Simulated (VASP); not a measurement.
A run of VASP 6.6.1:

INCAR

```
SYSTEM = HW12S24
PREC     = Accurate       ! precision mode
ENCUT    = 520            ! plane-wave cutoff, eV
EDIFF    = 1E-7           ! SCF threshold, eV
ISMEAR   = 0              ! smearing method
SIGMA    = 0.01           ! smearing width, eV
LREAL    = Auto         
LASPH    = .TRUE.         ! aspherical terms in the spheres
NELM     = 60             ! most SCF steps
ALGO     = Normal         ! electronic algorithm
ISIF     = 2              ! what is computed and relaxed
LWAVE    = .FALSE.        ! write WAVECAR
LCHARG   = .FALSE.        ! write CHGCAR
GGA      = PE             ! functional
IVDW     = 12             ! dispersion correction
NBANDS   = 180            ! bands
NELECT   = 312.0        
LUSENCCL = .FALSE.
```

KPOINTS

```
regular mesh
0
G
  2 2 2
  0 0 0
```

Contents of POSCAR:

```
HW12S24
1.0
    0.0000000000    -10.9455796992      0.0000000000
    9.4791500786      5.4727898496      0.0000000000
    0.0000000000      0.0000000000     16.9394672040
W S H
12 24 1
Direct
    0.6672236312      0.1663938033      0.0001515171
    0.3340758036      1.0000002448      0.0002024050
    0.5006154899      0.3328088806      0.0002584587
    0.1673853455      0.1664824839      0.0001502065
    0.8335605663     -0.0002568420      0.0001223834
    0.6672899104      0.6663488821      0.0002987515
    0.3339564899      0.4997413390      0.0002217320
    0.0003323162      0.3329057755      0.0000283123
    0.5006301781      0.8330005856      0.0001779573
    0.1674829313      0.6667418321      0.0002112093
    0.8337323261      0.4997950757      0.0002169797
    0.0005604720      0.8330895631      0.0002814126
    0.8335821344      0.3330820239      0.9068711544
    0.5007181100      0.1664611413      0.9068309778
    0.6670539367      0.4996436051      0.9069637181
    0.3341929265      0.3331061172      0.9070137698
    0.0004380888      0.1661035314      0.9068710815
    0.8338750038      0.8329848887      0.9070660025
    0.5007294506      0.6663872793      0.9069942655
    0.1673807611      0.4999546001      0.9070141704
    0.6669929938     -0.0002230684      0.9068303832
    0.3342218199      0.8333884674      0.9069422679
    0.0005097171      0.6664745369      0.9069931261
    0.1672917742     -0.0002153027      0.9069832708
    0.8337002638      0.3329609390      0.0933776687
    0.5008021072      0.1663845343      0.0935593470
    0.6670766951      0.4995356576      0.0935280867
    0.3339477014      0.3330263649      0.0934356413
    0.0004965167      0.1663406834      0.0932421126
    0.8338064807      0.8333372143      0.0934253749
    0.5006159175      0.6664549893      0.0934616964
    0.1670938832      0.4996343115      0.0932918878
    0.6670138981     -0.0002844685      0.0934642471
    0.3341957634      0.8333518206      0.0934647869
    0.0005649181      0.6664217490      0.0934680281
    0.1673695498     -0.0001110757      0.0934522959
   -0.0104668840     -0.0093440102      0.5000357978
```

Potentials or basis: VASP PAW PBE potentials, release 64 (W_sv, S, H).

Launch:

```bash
$ cat potpaw_PBE.64/W_sv/POTCAR potpaw_PBE.64/S/POTCAR potpaw_PBE.64/H/POTCAR > POTCAR
$ mpirun -np 1 vasp_std > vasp.out
```

Hardware: 1 × NVIDIA H100 80GB with 1 thread of Intel(R) Xeon(R) Platinum 8481C CPU @ 2.70GHz (Sapphire Rapids), with other jobs on the host.

Task: How long does it take, and how much memory?

Result: It took 10 min on 1 × NVIDIA H100 80GB with 1 thread of Intel(R) Xeon(R) Platinum 8481C CPU @ 2.70GHz (Sapphire Rapids), on a shared host, peak memory 3 GiB. Counts: scf iterations 40, k points 8.
